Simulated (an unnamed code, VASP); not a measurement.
## Te: VASP beside the unnamed code

```
Te
1.0
     0.00000    3.38916    3.38916
     3.38916    0.00000    3.38916
     3.38916    3.38916    0.00000
Te
2
Direct
  0.12500 0.12500 0.12500
  0.87500 0.87500 0.87500
```

Alike in both runs: task relaxation of cell and atoms; functional RPBE; k mesh 8 × 8 × 8; occupations fermi-dirac, width 0.1 eV; no spin polarisation.

```csv
,VASP,unnamed code
version,VASP 6.6.1,unnamed code
potentials or method,"VASP PAW PBE potentials, release 64 (Te), cutoff 600 eV","plane waves (420 eV) with PAW, scalar-relativistic"
valence electrons in the cell,12,32
```

The unnamed code gave:

```
relaxed volume (Å³/atom)                                        : 48.15
relaxed length of the cell vector where the two differ most in proportion (Å) : 5.145
```

Question: What did VASP give for the same quantities?

Answer: Relaxed volume (Å³/atom): 48.18; relaxed length of the cell vector where the two differ most in proportion (Å): 5.146.

VASP's potentials were made for PBE, not for RPBE. VASP's potentials hold 12 valence electrons a cell and the unnamed code's 32, so a difference there can come from the potentials and not from the codes.

Neither program's run includes spin-orbit coupling. Noted on VASP's run: the volume moved by over 15 %.

How long it took:

|  | VASP | unnamed code |
| --- | --- | --- |
| wall time | not given | 8.7 s |
| run on | 1 core | 2 threads |
| processor | Intel Xeon 8259CL | Intel Xeon Platinum 8259CL (Skylake/Cascade Lake) |
| launch command | `mpirun -np 1 vasp_std > vasp.out` | not recorded |

Each run was timed once on a shared host, so it is rough. The unnamed code's time covers its whole relaxation, of 6 steps. The unnamed code was a development build.
